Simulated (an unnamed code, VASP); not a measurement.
GaN in VASP and in the unnamed code

```
CELL_PARAMETERS angstrom
-3.21843 0.00000 0.00000
-1.60921 -2.78724 0.00000
0.00000 0.00000 16.48606
ATOMIC_POSITIONS crystal
Ga 0.33333 0.33333 0.09911
Ga 0.33333 0.33333 0.41714
Ga 0.66667 0.66667 0.57615
Ga 0.66667 0.66667 0.25812
N 0.33333 0.33333 0.53695
N 0.33333 0.33333 0.21892
N 0.66667 0.66667 0.05991
N 0.66667 0.66667 0.37793
```

Alike in both runs: task single point; functional PBE; k mesh 10 × 10 × 3; occupations gaussian, width 0.05 eV; no spin polarisation.

|  | VASP | unnamed code |
| --- | --- | --- |
| version | VASP 6.6.1 | unnamed code |
| potentials or method | VASP PAW PBE potentials, release 64 (Ga_d, N), cutoff 520 eV | scalar-relativistic, plane waves, PAW |
| valence electrons in the cell | 72 | 72 |

|  | VASP | unnamed code | unnamed code less VASP |
| --- | --- | --- | --- |
| gap on the k mesh at the Fermi level (eV) | none | none | - |
| rms of the force components (eV/Å) | 0.657 | 0.659 | +0.0023 |

Atom by atom the forces differ by 0.007 eV/Å (rms over components). A gap of «none» marks a metal or a gap that the smearing closes. With one functional, cell and mesh, what is left measures potentials, basis and numerics.

Time and hardware:

- unnamed code: 17 s of wall time on 2 threads of an Arm Neoverse V1, started by `dft run input.yaml --threads 2 --pin off --max-ram 5120MiB --backend cpu --events-out ev --progress --plain --runs-dir out`.

Each time is that of a single run on a host shared with other jobs, which can slow it. A time includes anything else that the run computed. The unnamed code was a development build. These times show the scale of the cost.
